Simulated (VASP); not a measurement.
SrSnO3: single point with PBEsol

SrSnO3:

```
CELL_PARAMETERS angstrom
4.12219 0.00000 0.00000
0.00000 4.12219 0.00000
0.00000 0.00000 4.02589
ATOMIC_POSITIONS crystal
Sr 0.00000 0.00000 0.00000
Sn 0.50000 0.50000 0.50000
O 0.50000 0.50000 0.00000
O 0.00000 0.50000 0.50000
O 0.50000 0.00000 0.50000
```

```yaml
Program: VASP 6.6.1
Task: single point
Functional: PBEsol
Potentials_or_basis: VASP PAW PBE potentials, release 64 (Sr_sv, Sn_d, O)
Cutoff: 520 eV
k_mesh: 5 × 5 × 4
Occupations: fermi-dirac, width 0.05 eV
Spin: no spin polarisation
Dipole_correction: no
Further_INCAR_settings: ALGO = Normal; EDIFF = 1e-06; NBANDS = 29
```

- Pressure: -2.8 GPa
- Band gap on the k mesh: 1.13 eV (least direct gap 1.90 eV)

Stress tensor (GPa, compression positive):
```
-4.48  0.00  0.00
 0.00 -4.48  0.00
 0.00  0.00  0.62
```

Levels at points of the mesh, in eV from the valence-band top:
```tsv
k point	band 19	band 20	band 21	band 22	band 23	band 24
(0.00, 0.00, 0.00)	-0.78	-0.78	-0.77	1.13	5.08	5.26
(0.00, 0.00, 0.50)	-1.30	-1.12	-1.12	5.28	6.77	7.00
```

It took 34 s on 1 thread of Intel Xeon 8481C (shared host), peak memory 0.2 GiB.

Caveat: the stress differs along the axes, from -4 to 1 GPa; the PAW data sets were made with another functional, which shifts forces and pressure a little; spin-orbit coupling is left out, which moves the levels of the heavy elements. A k mesh can miss the band edges.
